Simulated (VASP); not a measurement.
# MoWSe3S (an interface model) in VASP: relaxation of the atoms with PBEsol

Aim: the relaxation of the atoms of MoWSe3S (an interface model) with PBEsol.

Everything below comes from runs of VASP 6.6.1. Logs are shortened: lines on timing, memory, paths and dates and some standing lists are left out, and cuts for length are marked.

## Step 1: The cell of the first run

The cell holds layers of an interface, 6 atoms: a = 3.237 Å, b = 3.237 Å, c = 25.160 Å, α = 90.00°, β = 90.00°, γ = 120.00°.

## Step 2: Relaxation of the atoms, PBEsol

File INCAR:

```
PREC     = Accurate       # precision mode
ENCUT    = 450            # plane-wave cutoff, eV
EDIFF    = 1E-7           # SCF threshold, eV
ISMEAR   = 0              # smearing method
SIGMA    = 0.04           # smearing width, eV
LREAL    = F              # projectors in reciprocal space
LASPH    = T              # aspherical terms in the spheres
NELM     = 120            # most SCF steps
ALGO     = Normal         # electronic algorithm
ISIF     = 2              # what is computed and relaxed
LWAVE    = F              # write WAVECAR
LCHARG   = F              # write CHGCAR
LDIPOL   = T            
IDIPOL   = 3            
DIPOL    = 0.5 0.5 0.501
GGA      = PS             # functional
IBRION   = 2              # ionic algorithm
NSW      = 90             # ionic steps
EDIFFG   = -0.006         # ionic threshold
GGA_COMPAT= F            
NELMIN   = 4            
NELMDL   = -8
```

File KPOINTS:

```
Automatic mesh
0
Gamma
  12 12 1
```

File POSCAR:

```
MoWSe3S
1.0
    3.2365699278      0.0000000000      0.0000000000
   -1.6182849639      2.8029517467      0.0000000000
    0.0000000000      0.0000000000     25.1600000000
Se W S Mo
3 1 1 1
Selective dynamics
Direct
    0.6666670000      0.3333330000      0.2980922099  F F T
    0.6666670000      0.3333330000      0.4316375199  T T T
    0.0000000000      0.0000000000      0.7019077901  T T T
    0.3333330000      0.6666670000      0.3648648649  T T T
    0.0000000000      0.0000000000      0.5747217806  F F T
    0.3333330000      0.6666670000      0.6355325914  T T T
```

Potentials or basis: VASP PAW PBE potentials, release 64 (Se, W_sv, S, Mo_sv).

Command:

```console
$ cat potpaw_PBE.64/Se/POTCAR potpaw_PBE.64/W_sv/POTCAR potpaw_PBE.64/S/POTCAR potpaw_PBE.64/Mo_sv/POTCAR > POTCAR
$ mpirun -np 1 vasp_std > vasp.out
```

OUTCAR:

```text
PREC = Accurate
   ENCUT = 450
   EDIFF = 1E-7
   ISMEAR = 0
   LREAL = F
   LASPH = T
   NELM = 120
   ISIF = 2
   GGA = PS
   IBRION = 2
   NSW = 90
   EDIFFG = -0.006
   NELMIN = 4
   NELMDL = -8

 ion  position               nearest neighbor table
   1  0.667  0.333  0.298-   4 2.51   4 2.51   4 2.51
   2  0.667  0.333  0.432-   4 2.51   4 2.51   4 2.51
   3  0.000  0.000  0.702-   6 2.51   6 2.51   6 2.51
   4  0.333  0.667  0.365-   1 2.51   2 2.51   1 2.51   2 2.51   1 2.51   2 2.51
   5  0.000  0.000  0.575-   6 2.42   6 2.42   6 2.42
   6  0.333  0.667  0.636-   5 2.42   5 2.42   5 2.42   3 2.51   3 2.51   3 2.51

  LATTYP: Found a hexagonal cell.
 ALAT       =     3.2365699278
 C/A-ratio  =     7.7736617967

  Lattice vectors:

 A1 = (   3.2365699278,   0.0000000000,   0.0000000000)
 A2 = (  -1.6182849639,   2.8029517467,   0.0000000000)
 A3 = (   0.0000000000,   0.0000000000,  25.1600000000)

Analysis of symmetry for initial positions (statically):
=====================================================================
 Subroutine PRICEL returns:
 Original cell was already a primitive cell.

 Routine SETGRP: Setting up the symmetry group for a
 hexagonal supercell.

 Subroutine GETGRP returns: Found  6 space group operations
 (whereof  6 operations were pure point group operations)
 out of a pool of 24 trial point group operations.

The static configuration has the point symmetry C_3v.

Analysis of symmetry for dynamics (positions and initial velocities):
=====================================================================
 Subroutine PRICEL returns:
 Original cell was already a primitive cell.

 Routine SETGRP: Setting up the symmetry group for a
 hexagonal supercell.

 Subroutine GETGRP returns: Found  6 space group operations
 (whereof  6 operations were pure point group operations)
 out of a pool of 24 trial point group operations.

The dynamic configuration has the point symmetry C_3v.

Analysis of constrained symmetry for selective dynamics:
=====================================================================
 Subroutine PRICEL returns:
 Original cell was already a primitive cell.

 Routine SETGRP: Setting up the symmetry group for a
 hexagonal supercell.

 Subroutine GETGRP returns: Found  6 space group operations
 (whereof  6 operations were pure point group operations)
 out of a pool of 24 trial point group operations.

The constrained configuration has the point symmetry C_3v.

 Subroutine INISYM returns: Found  6 space group operations
 (whereof  6 operations are pure point group operations),
 and found     1 'primitive' translations

----------------------------------------------------------------------------------------

                                     Primitive cell

  volume of cell :     228.2502

  direct lattice vectors                    reciprocal lattice vectors
     3.236569928  0.000000000  0.000000000     0.308969070  0.178383378  0.000000000
    -1.618284964  2.802951747  0.000000000     0.000000000  0.356766755  0.000000000
     0.000000000  0.000000000 25.160000000     0.000000000  0.000000000  0.039745628

  length of vectors
     3.236569928  3.236569900 25.160000000     0.356766752  0.356766755  0.039745628

  position of ions in fractional coordinates (direct lattice)
     0.666667000  0.333333000  0.298092210
     0.666667000  0.333333000  0.431637520
     0.000000000  0.000000000  0.701907790
     0.333333000  0.666667000  0.364864865
     0.000000000  0.000000000  0.574721781
     0.333333000  0.666667000  0.635532591

  ion indices of the primitive-cell ions
   primitive index   ion index
                 1           1
                 2           2
                 3           3
                 4           4
                 5           5
                 6           6

----------------------------------------------------------------------------------------

 KPOINTS: Automatic mesh

Automatic generation of k-mesh.
 Grid dimensions read from file:
 generate k-points for:   12   12    1

 Generating k-lattice:

  Cartesian coordinates                     Fractional coordinates (reciprocal lattice)
     0.025747422  0.014865281  0.000000000     0.083333333  0.000000000  0.000000000
     0.000000000  0.029730563  0.000000000     0.000000000  0.083333333  0.000000000
     0.000000000  0.000000000  0.039745628     0.000000000  0.000000000  1.000000000

  Length of vectors
     0.029730563  0.029730563  0.039745628

  Shift w.r.t. Gamma in fractional coordinates (k-lattice)
     0.000000000  0.000000000  0.000000000

 Subroutine IBZKPT returns following result:
 ===========================================

 Found     19 irreducible k-points:

 Following reciprocal coordinates:
            Coordinates               Weight
  0.000000  0.000000  0.000000      1.000000
  0.083333 -0.000000  0.000000      6.000000
  0.166667 -0.000000  0.000000      6.000000
  0.250000 -0.000000  0.000000      6.000000
  0.333333 -0.000000  0.000000      6.000000
  0.416667 -0.000000  0.000000      6.000000
[... 11 lines left out ...]
  0.333333  0.250000  0.000000     12.000000
  0.333333  0.333333  0.000000      2.000000
   k-points           NKPTS =     19   k-points in BZ     NKDIM =     19   number of bands    NBANDS=     31
   number of dos      NEDOS =    301   number of ions     NIONS =      6
   total plane-waves  NPLWV = 103680
   dimension x,y,z NGX =    24 NGY =   24 NGZ =  180
   dimension x,y,z NGXF=    48 NGYF=   48 NGZF=  360
   ions per type =               3   1   1   1
   NGX,Y,Z   is equivalent  to a cutoff of  12.33, 12.33, 11.89 a.u.
   NGXF,Y,Z  is equivalent  to a cutoff of  24.66, 24.66, 23.79 a.u.
 SYSTEM =  unknown system
   PREC   = accura    normal or accurate (medium, high low for compatibility)
   ISTART =      0    job   : 0-new  1-cont  2-samecut
   ICHARG =      2    charge: 1-file 2-atom 10-const
   ISPIN  =      1    spin polarized calculation?
   LNONCOLLINEAR =      F non collinear calculations
   LSORBIT =      F    spin-orbit coupling
   LASPH  =      T    aspherical Exc in radial PAW
   ENCUT  =  450.0 eV  33.07 Ry    5.75 a.u.   5.60  5.60 43.52*2*pi/ulx,y,z
   NELM   =    120;   NELMIN=  4; NELMDL= -8     # of ELM steps
   EDIFF  = 0.1E-06   stopping-criterion for ELM
   LREAL  =      F    real-space projection
   EDIFFG = -.6E-02   stopping-criterion for IOM
   NSW    =     90    number of steps for IOM
   IBRION =      2    ionic relax: 0-MD 1-quasi-New 2-CG
   NFREE  =      1    steps in history (QN), initial steepest desc. (CG)
   ISIF   =      2    stress and relaxation
   ISYM   =      2    0-nonsym 1-usesym 2-fastsym
   POTIM  = 0.5000    time-step for ionic-motion
   TEBEG  =    0.0;   TEEND  =   0.0 temperature during run
   PSTRESS=    0.0 pullay stress
   NELECT =      52.0000    total number of electrons
   NUPDOWN=      -1.0000    fix difference up-down
   EMIN   =  10.00;   EMAX   =-10.00  energy-range for DOS
   EFERMI =   0.00;   METHOD = LEGACY
   ISMEAR =     0;   SIGMA  =   0.04  broadening in eV -4-tet -1-fermi 0-gaus
   EFERMI_NEDOS =   21; number of points for ismear=-14 and -15
   IALGO  =     38    algorithm
   IMIX   =      4    mixing-type and parameters
     AMIX     =   0.40;   BMIX     =  1.00
     AMIX_MAG =   1.60;   BMIX_MAG =  1.00
  volume/ion in A,a.u.               =      38.04       256.72
  Fermi-wavevector in a.u.,A,eV,Ry     =   0.999859  1.889460 13.601996  0.999718
  Thomas-Fermi vector in A             =   2.132177
   LORBIT       =      0    0 simple, 1 ext, 2 COOP (PROOUT), +10 PAW based schemes
   GGA     = PS    functional components
   LHFCALC =     F    Hartree Fock is set to
   AEXX    =    0.0000 exact exchange contribution
   IVDW    =     0    specifies the selected vdW correction
   LEPSILON=     F    determine dielectric tensor
   LRPA    =     F    only Hartree local field effects (RPA)
 conjugate gradient relaxation of ions
 non-spin polarized calculation
 Gauss-broadening in eV      SIGMA  =   0.04
  energy-cutoff  :      450.00
  volume of cell :      228.25
 maximum number of plane-waves:      5031
 NGX is ok and might be reduce to    24
   NGX = 11   NGY = 11   NGZ = 87

--------------------------------------- Ionic step        1  -------------------------------------------

 number of electron      52.0000007 magnetization

 Free energy of the ion-electron system (eV)
  ---------------------------------------------------
  ext. energy  EPLUGINS =         0.00000000
  ---------------------------------------------------
  free energy    TOTEN  =       -45.70870664 eV

  energy without entropy =      -45.70870664  energy(sigma->0) =      -45.70870664

------------------------ aborting loop because EDIFF is reached ----------------------------------------

  FORCE on cell =-STRESS in cart. coord.  units (eV):
  Direction    XX          YY          ZZ          XY          YZ          ZX
  --------------------------------------------------------------------------------------
  -------------------------------------------------------------------------------------
  Total        0.3786793      0.3786793      0.5448877     -0.0000000      0.0000000      0.0000000
  in kB        2.6580975      2.6580974      3.8247788     -0.0000000      0.0000000      0.0000000
  external PRESSURE =       3.0469912 kB  Pullay stress =       0.0000000 kB
[... 185 lines left out ...]
  energy  without entropy=      -45.7147115072  energy(sigma->0) =      -45.71471151

--------------------------------------- Ionic step        6  -------------------------------------------

 number of electron      52.0000005 magnetization

 dipolmoment           0.000000      0.000000     -0.030625 electrons x Angstroem

 Free energy of the ion-electron system (eV)
  ---------------------------------------------------
  ext. energy  EPLUGINS =         0.00000000
  ---------------------------------------------------
  free energy    TOTEN  =       -45.71471168 eV

  energy without entropy =      -45.71471168  energy(sigma->0) =      -45.71471168

 E-fermi :   1.3603     XC(G=0):  -6.0474

 val. band max:        1.0180275942   @ k =   0.3333   0.3333   0.0000
 cond. band min:       1.7248707696   @ k =   0.3333   0.3333   0.0000
 fundamental gap:      0.7068431754
 Fermi energy:         1.3603461380

 k-point     1 :       0.0000    0.0000    0.0000
  band No.  band energies     occupation
      1     -72.8961      2.00000
      2     -60.5440      2.00000
      3     -37.1854      2.00000
      4     -36.9970      2.00000
      5     -36.9970      2.00000
      6     -34.7381      2.00000
[... 635 lines left out ...]
     30       3.4850      0.00000
     31       3.7837      0.00000

------------------------ aborting loop because EDIFF is reached ----------------------------------------

 vacuum level on the upper side and lower side of the slab       (xc-potential included)        -0.363         0.205

  FORCE on cell =-STRESS in cart. coord.  units (eV):
  Direction    XX          YY          ZZ          XY          YZ          ZX
  --------------------------------------------------------------------------------------
  -------------------------------------------------------------------------------------
  Total        0.1169629      0.1169629     -0.1456215      0.0000000      0.0000000      0.0000000
  in kB        0.8210084      0.8210084     -1.0221741      0.0000000      0.0000000      0.0000000
  external PRESSURE =       0.2066142 kB  Pullay stress =       0.0000000 kB

 VOLUME and BASIS-vectors are now :
 -----------------------------------------------------------------------------
  energy-cutoff  :      450.00
  volume of cell :      228.25
      direct lattice vectors                 reciprocal lattice vectors
     3.236569928  0.000000000  0.000000000     0.308969070  0.178383378  0.000000000
    -1.618284964  2.802951747  0.000000000     0.000000000  0.356766755  0.000000000
     0.000000000  0.000000000 25.160000000     0.000000000  0.000000000  0.039745628
[... 12 lines left out ...]
  FREE ENERGIE OF THE ION-ELECTRON SYSTEM (eV)
  ---------------------------------------------------
  free  energy   TOTEN  =       -45.7147116838 eV

  energy  without entropy=      -45.7147116838  energy(sigma->0) =      -45.71471168

 reached required accuracy - stopping structural energy minimisation

 vacuum level on the upper side and lower side of the slab         5.440         6.022
```

Wall time 25 min (1 thread of Intel Xeon 8259CL, shared host); peak memory 0.37 GiB.

What came out:

```yaml
Free_energy: -45.7147 eV
Energy_gained_by_relaxing: 1.0 meV/atom
Ionic_steps: 6
Band_gap_on_the_k_mesh: 0.71 eV
```

Step by step:
| step | energy change (eV) | largest force on free atoms (eV/Å) | pressure (GPa) |
| --- | --- | --- | --- |
| 1 | 0.0000 | 0.4977 | 0.30 |
| 2 | -0.0011 | 0.5181 | 0.06 |
| 3 | -0.0055 | 0.0995 | 0.17 |
| 4 | -0.0060 | 0.0178 | 0.04 |
| 5 | -0.0060 | 0.0062 | 0.02 |
| 6 | -0.0060 | 0.0060 | 0.02 |

Final structure:
```
CELL_PARAMETERS angstrom
3.23657 0.00000 0.00000
-1.61828 2.80295 0.00000
0.00000 0.00000 25.16000
ATOMIC_POSITIONS crystal
Se 0.66667 0.33333 0.29772
Se 0.66667 0.33333 0.43204
Se 0.00000 0.00000 0.70217
W 0.33333 0.66667 0.36487
S 0.00000 0.00000 0.57489
Mo 0.33333 0.66667 0.63506
```

Caveat: the PAW data sets were made with another functional, which shifts forces and pressure a little; spin-orbit coupling is left out, which moves the levels of the heavy elements.
